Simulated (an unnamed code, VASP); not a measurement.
## One calculation of HfN, two programs

INCAR

```
  PREC = Accurate
  ENCUT = 520
  EDIFF = 1E-6
  ISMEAR = 0
  SIGMA = 0.15
  LREAL = F
  LASPH = T
  NELM = 80
  ALGO = Normal
  ISIF = 2
  LWAVE = F
  LCHARG = T
  GGA = PE
  LELF = T
  LVHAR = T
  NBANDS = 14
```

File KPOINTS:

```
Automatic mesh
0
Gamma
  26 26 26
```

Contents of POSCAR:

```
HfN
1.0
    0.0000000000      2.1398185907      2.5677823088
    2.1398185907      0.0000000000      2.5677823088
    2.1398185907      2.1398185907      0.0000000000
Hf N
1 1
Direct
    0.0000000000      0.0000000000      0.0000000000
    0.5000000000      0.5000000000      0.5000000000
```

Input for the unnamed code:

```yaml
crystal:
  lattice:
    - [0.0, 2.1398185907, 2.5677823088]
    - [2.1398185907, 0.0, 2.5677823088]
    - [2.1398185907, 2.1398185907, 0.0]
  atoms:
    - { symbol: Hf, position: [0.0, 0.0, 0.0] }
    - { symbol: "N", position: [0.5, 0.5, 0.5] }
basis:
  ecutwfc: 420
kpoints:
  mp_grid: { grid: [26, 26, 26] }
hamiltonian:
  xc: pbe
scf:
  occupations: { method: gaussian, width: 0.15 }
output:
  forces: true
  stress: true
  eigenvalues: true
```

Alike in both runs: task single point; functional PBE; k mesh 26 × 26 × 26; occupations gaussian, width 0.15 eV; no spin polarisation.

|  | VASP | unnamed code |
| --- | --- | --- |
| version | VASP 6.6.1 | unnamed code |
| potentials or method | VASP PAW PBE potentials, release 64 (Hf_pv, N) | scalar-relativistic, plane waves, PAW |
| plane-wave cutoff (eV) | 520 | 420 |
| valence electrons in the cell | 15 | 31 |

|  | VASP | unnamed code | unnamed code less VASP |
| --- | --- | --- | --- |
| gap on the k mesh at the Fermi level (eV) | none | none | - |
| pressure (GPa) | 17.3 | 19.3 | +2.02 |
| traceless stress, the component that is largest in VASP (GPa) | -37.31 | -37.77 | -0.461 |

A gap of «none» marks a metal or a gap that the smearing closes. VASP's potentials hold 15 valence electrons a cell and the unnamed code's 31, so a difference there can come from the potentials and not from the codes.

Neither program's run includes spin-orbit coupling.

Cost of the runs:

|  | unnamed code | VASP |
| --- | --- | --- |
| wall time | 34 s | not given |
| run on | 1 thread | 1 core |
| processor | Arm Neoverse V1 | Intel Xeon 8259CL |
| launch command | `dft run input.yaml --threads 1 --pin off --max-ram 2560MiB --backend cpu --events-out ev --progress --plain --runs-dir out` | `mpirun -np 1 vasp_std > vasp.out` |

Each time is that of a single run on a shared host, so it is rough. A time includes anything else that the run computed. The unnamed code was a development build.
